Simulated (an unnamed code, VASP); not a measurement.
HgTe: VASP beside the unnamed code

```
Hg Te
1.0
     0.00000    3.07268    3.07268
     3.07268    0.00000    3.07268
     3.07268    3.07268    0.00000
Hg Te
1 1
Cartesian
  0.0000 0.0000 0.0000
  3.0727 3.0727 3.0727
```

Alike in both runs: functional PBE; k mesh 12 × 12 × 12; occupations fermi-dirac, width 0.08 eV; no spin polarisation.

The unnamed code relaxed the structure, and its values are those at the end. VASP's run is a single point on that final structure, the one shown.

```csv
,VASP,unnamed code
version,VASP 6.6.1,unnamed code
potentials or method,"VASP PAW PBE potentials, release 64 (Hg, Te)","PAW with the unnamed code's default frozen-core files, scalar-relativistic"
plane-wave cutoff (eV),520,420
valence electrons in the cell,18,36
```

```csv
,VASP,unnamed code,unnamed code less VASP
pressure (GPa),0.1,0.0,-0.10
```

VASP's potentials hold 18 valence electrons a cell and the unnamed code's 36, so a difference there can come from the potentials and not from the codes.

Neither program's run includes spin-orbit coupling.

Run times:

- unnamed code: 17 s of wall time on 1 thread of an Arm Neoverse V2, started by `dft run input.yaml --threads 1 --pin off --max-ram 3584MiB --backend cpu --events-out ev --progress --plain --runs-dir out`.

Each time is that of a single run on a shared host, so it is rough. The unnamed code's time covers its whole relaxation, of 6 steps. The unnamed code was a development build.
